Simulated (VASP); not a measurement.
# OsI3 (Pm-3m) in VASP: further runs

OsI3 is run at these levels: PBE+U; tasks: single point.

Everything below comes from runs of VASP 6.6.1. Logs are shortened: lines on timing, memory, paths and dates and some standing lists are left out, and cuts for length are marked.

### Step 1. The cell of the first run

It takes space group Pm-3m (No. 221, cubic). Conventional cell: a = 5.553 Å, b = 5.553 Å, c = 5.553 Å, α = 90.00°, β = 90.00°, γ = 90.00°. Os (site symmetry m-3m) has 6 I at 2.78 Å within 3.7 Å. I (site symmetry 4/mmm) has 2 Os at 2.78 Å within 3.7 Å.

### Step 2. Single point, PBE+U, collinear spin

Contents of INCAR:

```
SYSTEM = OsI3
PREC     = Accurate       ! precision mode
ENCUT    = 520            ! plane-wave cutoff, eV
EDIFF    = 1E-6           ! SCF threshold, eV
ISMEAR   = 0              ! smearing method
SIGMA    = 0.05           ! smearing width, eV
LREAL    = .False.        ! projectors in reciprocal space
LASPH    = .True.         ! aspherical terms in the spheres
NELM     = 150            ! most SCF steps
ALGO     = Normal         ! electronic algorithm
ISIF     = 2              ! what is computed and relaxed
LWAVE    = .False.        ! write WAVECAR
LCHARG   = .False.        ! write CHGCAR
ISPIN    = 2              ! spin polarisation
MAGMOM   = 1.83 0 0 0     ! initial moments
LORBIT   = 11             ! projections on sites
LMAXMIX  = 4              ! l up to which the mixer works
LDAU     = .True.         ! DFT+U
LDAUTYPE = 2            
LDAUL    = 2 -1           ! shell
LDAUU    = 2 0            ! U, eV
LDAUJ    = 0 0          
LDAUPRINT= 1            
GGA      = PE             ! functional
NBANDS   = 26             ! bands
```

Contents of KPOINTS:

```
Automatic mesh
0
Gamma
  6 6 6
  0 0 0
```

Contents of POSCAR:

```
OsI3
1.0
    5.5525372398      0.0000000000      0.0000000000
    0.0000000000      5.5525372398      0.0000000000
    0.0000000000      0.0000000000      5.5525372398
Os I
1 3
Direct
    0.0000000000      0.0000000000      0.0000000000
    0.5000000000      0.0000000000      0.0000000000
    0.0000000000      0.0000000000      0.5000000000
    0.0000000000      0.5000000000      0.0000000000
```

Potentials or basis: VASP PAW PBE potentials, release 64 (Os, I).

Run with:

```bash
$ cat potpaw_PBE.64/Os/POTCAR potpaw_PBE.64/I/POTCAR > POTCAR
$ mpirun -np 1 vasp_std > vasp.out
```

OUTCAR:

```text
SYSTEM = OsI3
   PREC = Accurate
   ENCUT = 520
   EDIFF = 1E-6
   ISMEAR = 0
   LREAL = .False.
   LASPH = .True.
   NELM = 150
   ISIF = 2
   ISPIN = 2
   LORBIT = 11
   GGA = PE

 ion  position               nearest neighbor table
   1  0.000  0.000  0.000-   2 2.78   3 2.78   4 2.78   3 2.78   4 2.78   2 2.78
   2  0.500  0.000  0.000-   1 2.78   1 2.78
   3  0.000  0.000  0.500-   1 2.78   1 2.78
   4  0.000  0.500  0.000-   1 2.78   1 2.78

  LATTYP: Found a simple cubic cell.
 ALAT       =     5.5525372398

  Lattice vectors:

 A1 = (   5.5525372398,   0.0000000000,   0.0000000000)
 A2 = (   0.0000000000,   5.5525372398,   0.0000000000)
 A3 = (   0.0000000000,   0.0000000000,   5.5525372398)

Analysis of symmetry for initial positions (statically):
=====================================================================
 Subroutine PRICEL returns:
 Original cell was already a primitive cell.

 Routine SETGRP: Setting up the symmetry group for a
 simple cubic supercell.

 Subroutine GETGRP returns: Found 48 space group operations
 (whereof 48 operations were pure point group operations)
 out of a pool of 48 trial point group operations.

The static configuration has the point symmetry O_h .

Analysis of symmetry for dynamics (positions and initial velocities):
=====================================================================
 Subroutine PRICEL returns:
 Original cell was already a primitive cell.

 Routine SETGRP: Setting up the symmetry group for a
 simple cubic supercell.

 Subroutine GETGRP returns: Found 48 space group operations
 (whereof 48 operations were pure point group operations)
 out of a pool of 48 trial point group operations.

The dynamic configuration has the point symmetry O_h .

Analysis of structural, dynamic, and magnetic symmetry:
=====================================================================
 Subroutine PRICEL returns:
 Original cell was already a primitive cell.

 Routine SETGRP: Setting up the symmetry group for a
 simple cubic supercell.

 Subroutine GETGRP returns: Found 48 space group operations
 (whereof 48 operations were pure point group operations)
 out of a pool of 48 trial point group operations.

The overall configuration has the point symmetry O_h .

 Subroutine INISYM returns: Found 48 space group operations
 (whereof 48 operations are pure point group operations),
 and found     1 'primitive' translations

----------------------------------------------------------------------------------------

                                     Primitive cell

  volume of cell :     171.1884

  direct lattice vectors                    reciprocal lattice vectors
     5.552537240  0.000000000  0.000000000     0.180097847  0.000000000  0.000000000
     0.000000000  5.552537240  0.000000000     0.000000000  0.180097847  0.000000000
     0.000000000  0.000000000  5.552537240     0.000000000  0.000000000  0.180097847

  length of vectors
     5.552537240  5.552537240  5.552537240     0.180097847  0.180097847  0.180097847

  position of ions in fractional coordinates (direct lattice)
     0.000000000  0.000000000  0.000000000
     0.500000000  0.000000000  0.000000000
     0.000000000  0.000000000  0.500000000
     0.000000000  0.500000000  0.000000000

  ion indices of the primitive-cell ions
   primitive index   ion index
                 1           1
                 2           2
                 3           3
                 4           4

----------------------------------------------------------------------------------------

 KPOINTS: Automatic mesh

Automatic generation of k-mesh.
 Grid dimensions read from file:
 generate k-points for:    6    6    6

 Generating k-lattice:

  Cartesian coordinates                     Fractional coordinates (reciprocal lattice)
     0.030016308  0.000000000  0.000000000     0.166666667  0.000000000  0.000000000
     0.000000000  0.030016308  0.000000000     0.000000000  0.166666667  0.000000000
     0.000000000  0.000000000  0.030016308     0.000000000  0.000000000  0.166666667

  Length of vectors
     0.030016308  0.030016308  0.030016308

  Shift w.r.t. Gamma in fractional coordinates (k-lattice)
[... 44 lines left out ...]
   LASPH  =      T    aspherical Exc in radial PAW
   ENCUT  =  520.0 eV  38.22 Ry    6.18 a.u.  10.32 10.32 10.32*2*pi/ulx,y,z
   NELM   =    150;   NELMIN=  2; NELMDL= -5     # of ELM steps
   EDIFF  = 0.1E-05   stopping-criterion for ELM
   LREAL  =      F    real-space projection
   EDIFFG = 0.1E-04   stopping-criterion for IOM
   NSW    =      0    number of steps for IOM
   IBRION =     -1    ionic relax: 0-MD 1-quasi-New 2-CG
   NFREE  =      0    steps in history (QN), initial steepest desc. (CG)
   ISIF   =      2    stress and relaxation
   ISYM   =      2    0-nonsym 1-usesym 2-fastsym
   POTIM  = 0.5000    time-step for ionic-motion
   TEBEG  =    0.0;   TEEND  =   0.0 temperature during run
   PSTRESS=    0.0 pullay stress
[... 55 lines left out ...]
  o =  0.2914  v =  0.0000  0.0000  0.0000  0.0000  0.0000  1.0000  0.0000  0.0000  0.0000  0.0000      0.0000  0.0000  0.0000  0.0000  0.0000  0.0000  0.0000  0.0000  0.0000  0.0000
  o =  0.2914  v =  0.0000  0.0000  0.0000  0.0000  0.0000  0.0000  1.0000  0.0000  0.0054  0.0000      0.0000  0.0000  0.0000  0.0000  0.0000  0.0000  0.0000  0.0000  0.0000  0.0000
  o =  0.4636  v =  0.0000  0.0000  0.0000  0.0000  0.0000  0.0000  0.0000 -1.0000  0.0000 -0.0034      0.0000  0.0000  0.0000  0.0000  0.0000  0.0000  0.0000  0.0000  0.0000  0.0000
  o =  0.4636  v =  0.0000  0.0000  0.0000  0.0000  0.0000  0.0000  0.0000  0.0034  0.0000 -1.0000      0.0000  0.0000  0.0000  0.0000  0.0000  0.0000  0.0000  0.0000  0.0000  0.0000
  o =  0.7459  v =  0.0000 -0.0000  1.0000 -0.0000 -0.0001  0.0000  0.0000  0.0000  0.0000  0.0000      0.0000  0.0000  0.0000  0.0000  0.0000  0.0000  0.0000  0.0000  0.0000  0.0000
  o =  0.7459  v =  0.0000  0.0000  0.0001  0.0000  1.0000  0.0000  0.0000  0.0000  0.0000  0.0000      0.0000  0.0000  0.0000  0.0000  0.0000  0.0000  0.0000  0.0000  0.0000  0.0000
  o =  0.9368  v =  0.0000  0.2180  0.0000  0.9759 -0.0000  0.0000  0.0000  0.0000  0.0000  0.0000      0.0000  0.0000  0.0000  0.0000  0.0000  0.0000  0.0000  0.0000  0.0000  0.0000
  o =  0.9368  v =  1.0000  0.0000  0.0000  0.0000  0.0000  0.0000  0.0000  0.0000  0.0000  0.0000      0.0000  0.0000  0.0000  0.0000  0.0000  0.0000  0.0000  0.0000  0.0000  0.0000
  o =  0.9368  v =  0.0000  0.9759  0.0000 -0.2180 -0.0000  0.0000  0.0000  0.0000  0.0000  0.0000      0.0000  0.0000  0.0000  0.0000  0.0000  0.0000  0.0000  0.0000  0.0000  0.0000

 number of electron      29.0000000 magnetization       3.0893725

 Free energy of the ion-electron system (eV)
  ---------------------------------------------------
  ext. energy  EPLUGINS =         0.00000000
  ---------------------------------------------------
  free energy    TOTEN  =       -11.34453650 eV

  energy without entropy =      -11.34070284  energy(sigma->0) =      -11.34261967

 E-fermi :   1.9345     XC(G=0):  -7.5810

 val. band max:        1.9201260336   @ k =   0.0000   0.0000   0.0000
 cond. band min:       1.9363527522   @ k =   0.3333   0.1667   0.1667
 fundamental gap:      0.0162267186
 Fermi energy:         1.9345285743

 spin component 1

 k-point     1 :       0.0000    0.0000    0.0000
  band No.  band energies     occupation
      1     -11.3398      1.00000
      2     -10.3472      1.00000
      3     -10.3472      1.00000
      4      -2.0796      1.00000
      5      -2.0796      1.00000
      6      -2.0796      1.00000
[... 569 lines left out ...]
     25      10.1279      0.00000
     26      10.6485      0.00000
 Fermi energy:         1.9345285743

 spin component 2

 k-point     1 :       0.0000    0.0000    0.0000
  band No.  band energies     occupation
      1     -11.1815      1.00000
      2     -10.1635      1.00000
      3     -10.1635      1.00000
      4      -1.9669      1.00000
      5      -1.9669      1.00000
      6      -1.9669      1.00000
[... 569 lines left out ...]
     25      10.5766      0.00000
     26      10.8504      0.00000

------------------------ aborting loop because EDIFF is reached ----------------------------------------

  FORCE on cell =-STRESS in cart. coord.  units (eV):
  Direction    XX          YY          ZZ          XY          YZ          ZX
  --------------------------------------------------------------------------------------
  -------------------------------------------------------------------------------------
  Total        0.4328916      0.4328916      0.4328916     -0.0000000     -0.0000000     -0.0000000
  in kB        4.0514952      4.0514952      4.0514952     -0.0000000     -0.0000000     -0.0000000
  external PRESSURE =       4.0514952 kB  Pullay stress =       0.0000000 kB

 VOLUME and BASIS-vectors are now :
 -----------------------------------------------------------------------------
  energy-cutoff  :      520.00
  volume of cell :      171.19
      direct lattice vectors                 reciprocal lattice vectors
     5.552537240  0.000000000  0.000000000     0.180097847  0.000000000  0.000000000
     0.000000000  5.552537240  0.000000000     0.000000000  0.180097847  0.000000000
     0.000000000  0.000000000  5.552537240     0.000000000  0.000000000  0.180097847

 POSITION                                       TOTAL-FORCE (eV/Angst)
 -----------------------------------------------------------------------------------
      0.00000      0.00000      0.00000         0.000000      0.000000      0.000000
      2.77627      0.00000      0.00000         0.000000      0.000000      0.000000
      0.00000      0.00000      2.77627         0.000000      0.000000      0.000000
      0.00000      2.77627      0.00000         0.000000      0.000000      0.000000
 -----------------------------------------------------------------------------------
    total drift:                               -0.000000     -0.000000     -0.000000

  FREE ENERGIE OF THE ION-ELECTRON SYSTEM (eV)
  ---------------------------------------------------
  free  energy   TOTEN  =       -11.3445364986 eV

  energy  without entropy=      -11.3407028431  energy(sigma->0) =      -11.34261967

 total charge

# of ion       s       p       d       tot
------------------------------------------
    1        0.489   0.357   6.046   6.892
    2        1.518   2.718   0.038   4.274
    3        1.518   2.718   0.038   4.274
    4        1.518   2.718   0.038   4.274
--------------------------------------------------
tot          5.042   8.512   6.160  19.713

 magnetization (x)

# of ion       s       p       d       tot
------------------------------------------
    1        0.058   0.031   2.480   2.569
    2        0.012   0.117   0.004   0.133
    3        0.012   0.117   0.004   0.133
    4        0.012   0.117   0.004   0.133
--------------------------------------------------
tot          0.093   0.383   2.491   2.967
```

Wall time 1.9 min (1 thread of Intel Xeon 6975P-C (Granite Rapids), shared host); peak memory 0.38 GiB.

Results:

```yaml
Free_energy: -11.3445 eV
Pressure: 0.4 GPa
Net_moment: 3.09 μB per cell
Site_moments: Os +2.57; I +0.13 μB
Valence_electrons_inside_the_program's_atomic_spheres: Os 6.89; I 4.27
```

Eigenvalues of the final occupation matrices:
```
    site  spin  trace               eigenvalues
site 1 d     1   4.30  0.75 0.75 0.94 0.94 0.94
site 1 d     2   1.80  0.29 0.29 0.29 0.46 0.46
```

Caveat: spin-orbit coupling is left out, which moves the levels of the heavy elements.

### Step 3. Single point, PBE+U, collinear spin (43.29 Å³/atom)

This run uses another cell than the first one, of 43.29 Å³/atom.

Contents of INCAR:

```
ALGO = Normal
EDIFF = 1E-7
ENCUT = 520
GGA = PE
ISIF = 2
ISMEAR = 0
ISPIN = 2
LASPH = True
LCHARG = True
LDAU = True
LDAUJ = 0 0
LDAUL = 2 -1
LDAUPRINT = 1
LDAUTYPE = 2
LDAUU = 2 0
LELF = True
LMAXMIX = 4
LORBIT = 11
LREAL = False
LVHAR = True
LWAVE = False
MAGMOM = 2 0.13 0.13 0.13
NBANDS = 26
NELM = 150
PREC = Accurate
SIGMA = 0.05
```

Contents of KPOINTS:

```
k-points
0
Gamma
  6 6 6
```

Contents of POSCAR:

```
OsI3
1.0
    5.5737021056      0.0000000000      0.0000000000
    0.0000000000      5.5737021056      0.0000000000
    0.0000000000      0.0000000000      5.5737021056
Os I
1 3
Direct
    0.0000000000      0.0000000000      0.0000000000
    0.5000000000      0.0000000000      0.0000000000
    0.0000000000      0.0000000000      0.5000000000
    0.0000000000      0.5000000000      0.0000000000
```

Potentials or basis: VASP PAW PBE potentials, release 64 (Os, I).

Run with:

```bash
$ cat potpaw_PBE.64/Os/POTCAR potpaw_PBE.64/I/POTCAR > POTCAR
$ mpirun -np 1 vasp_std > vasp.out
```

Wall time 2.4 min (1 thread of Intel Xeon 6975P-C (Granite Rapids), shared host); peak memory 0.38 GiB.

It converged, with:

* Free energy: -11.3472 eV
* Pressure: 0.0 GPa
* Net moment: 3.09 μB per cell
* Site moments: Os +2.58; I +0.13 μB
* Valence electrons inside the program's atomic spheres: Os 6.87; I 4.27

Levels at points of the mesh, in eV from the Fermi level:
Spin up:
```tsv
k point	band 14	band 15	band 16	band 17	band 18	band 19
(0.00, 0.00, 0.00)	-1.46	-1.05	-1.05	-1.05	-0.07	4.32
(0.50, 0.00, 0.00)	-1.20	-1.17	-0.87	-0.87	4.62	5.67
(0.50, 0.50, 0.00)	-0.85	-0.85	-0.46	2.88	5.57	5.57
(0.50, 0.50, 0.50)	-0.45	-0.45	2.90	2.90	4.44	4.71
```
Spin down:
```
           k point  band 9  band 10  band 11  band 12  band 13  band 14  band 15  band 16  band 17  band 18
(0.00, 0.00, 0.00)   -1.26    -0.91    -0.91    -0.91    -0.67    -0.67    -0.67    -0.39    -0.39     0.79
(0.50, 0.00, 0.00)   -2.16    -1.48    -1.04    -1.04    -0.66    -0.39     0.13     0.78     0.78     5.35
(0.50, 0.50, 0.00)   -2.46    -1.82    -1.82    -0.24    -0.19     0.78     0.78     0.87     3.90     5.91
(0.50, 0.50, 0.50)   -3.53    -0.23    -0.23    -0.23     0.89     0.89     0.89     3.92     3.92     4.52
```

Eigenvalues of the final occupation matrices:
```
    site  spin  trace               eigenvalues
site 1 d     1   4.30  0.75 0.75 0.94 0.94 0.94
site 1 d     2   1.79  0.29 0.29 0.29 0.46 0.46
```

Caveat: spin-orbit coupling is left out, which moves the levels of the heavy elements.

### Step 4. Single point, PBE+U, collinear spin (44.14 Å³/atom)

This run uses another cell than the first one, of 44.14 Å³/atom.

Contents of INCAR:

```
SYSTEM = OsI3
ALGO     = Normal         ! electronic algorithm
EDIFF    = 1E-7           ! SCF threshold, eV
ENCUT    = 520            ! plane-wave cutoff, eV
GGA      = PE             ! functional
ISIF     = 2              ! what is computed and relaxed
ISMEAR   = 0              ! smearing method
ISPIN    = 2              ! spin polarisation
LASPH    = .TRUE.         ! aspherical terms in the spheres
LCHARG   = .FALSE.        ! write CHGCAR
LDAU     = .TRUE.         ! DFT+U
LDAUJ    = 0 0          
LDAUL    = 2 -1           ! shell
LDAUPRINT= 1            
LDAUTYPE = 2            
LDAUU    = 2 0            ! U, eV
LMAXMIX  = 4              ! l up to which the mixer works
LORBIT   = 11             ! projections on sites
LREAL    = .FALSE.        ! projectors in reciprocal space
LWAVE    = .FALSE.        ! write WAVECAR
MAGMOM   = 2.32 0.15 0.15 0.15 ! initial moments
NBANDS   = 26             ! bands
NELM     = 150            ! most SCF steps
PREC     = Accurate       ! precision mode
SIGMA    = 0.05           ! smearing width, eV
```

Contents of KPOINTS:

```
k-points
0
G
  6 6 6
  0 0 0
```

Contents of POSCAR:

```
OsI3
1.0
    5.6098959906      0.0000000000      0.0000000000
    0.0000000000      5.6098959906      0.0000000000
    0.0000000000      0.0000000000      5.6098959906
Os I
1 3
Direct
    0.0000000000      0.0000000000      0.0000000000
    0.5000000000      0.0000000000      0.0000000000
    0.0000000000      0.0000000000      0.5000000000
    0.0000000000      0.5000000000      0.0000000000
```

Run with:

```bash
$ cat potpaw_PBE.64/Os/POTCAR potpaw_PBE.64/I/POTCAR > POTCAR
$ mpirun -np 1 vasp_std > vasp.out
```

Wall time 3 min (1 thread of Intel Xeon 6975P-C (Granite Rapids), shared host); peak memory 0.39 GiB.

Results (log left out):

- Free energy: -11.3410 eV
- Pressure: -0.6 GPa
- Net moment: 3.13 μB per cell
- Site moments: Os +2.63; I +0.13 μB
- Valence electrons inside the program's atomic spheres: Os 6.83; I 4.26

Levels at points of the mesh, in eV from the Fermi level:
Spin up:
```csv
k point,band 14,band 15,band 16,band 17,band 18,band 19
"(0.00, 0.00, 0.00)",-1.45,-1.07,-1.07,-1.07,-0.16,4.31
"(0.50, 0.00, 0.00)",-1.21,-1.21,-0.91,-0.91,4.46,5.65
"(0.50, 0.50, 0.00)",-0.89,-0.89,-0.48,2.72,5.50,5.50
"(0.50, 0.50, 0.50)",-0.47,-0.47,2.74,2.74,4.49,4.65
```
Spin down:
| k point | band 9 | band 10 | band 11 | band 12 | band 13 | band 14 | band 15 | band 16 | band 17 | band 18 |
| --- | --- | --- | --- | --- | --- | --- | --- | --- | --- | --- |
| (0.00, 0.00, 0.00) | -1.26 | -0.93 | -0.93 | -0.93 | -0.62 | -0.62 | -0.62 | -0.43 | -0.43 | 0.71 |
| (0.50, 0.00, 0.00) | -2.13 | -1.46 | -1.05 | -1.05 | -0.61 | -0.42 | 0.07 | 0.76 | 0.76 | 5.24 |
| (0.50, 0.50, 0.00) | -2.40 | -1.80 | -1.80 | -0.28 | -0.24 | 0.77 | 0.77 | 0.87 | 3.75 | 5.86 |
| (0.50, 0.50, 0.50) | -3.45 | -0.27 | -0.27 | -0.27 | 0.88 | 0.88 | 0.88 | 3.77 | 3.77 | 4.57 |

Eigenvalues of the final occupation matrices:
| site | spin | trace | eigenvalues |
| --- | --- | --- | --- |
| site 1 d | 1 | 4.31 | 0.75 0.75 0.94 0.94 0.94 |
| site 1 d | 2 | 1.75 | 0.28 0.28 0.28 0.46 0.46 |

Caveat: spin-orbit coupling is left out, which moves the levels of the heavy elements.

### Step 5. Summary

| cell | gap on the mesh (eV) | pressure (GPa) | moment (μB) |
| --- | --- | --- | --- |
| a = 5.553 Å, 4 atoms | none | 0.4 | 3.09 |
| a = 5.574 Å, 4 atoms | none | 0.0 | 3.09 |
| a = 5.610 Å, 4 atoms | none | -0.6 | 3.13 |

Alike in all rows: task single point; level PBE+U; potentials or basis VASP PAW PBE potentials, release 64 (Os, I); spin collinear; Os d U = 2.0 eV; k mesh 6 × 6 × 6; cutoff (eV) 520; smearing gaussian 0.05 eV.

Caveats: spin-orbit coupling is left out, which moves the levels of the heavy elements.

Absolute energies hang on the potentials; compare differences alone.

The gap in the log of VASP goes by the Fermi energy; the results here count the filled bands.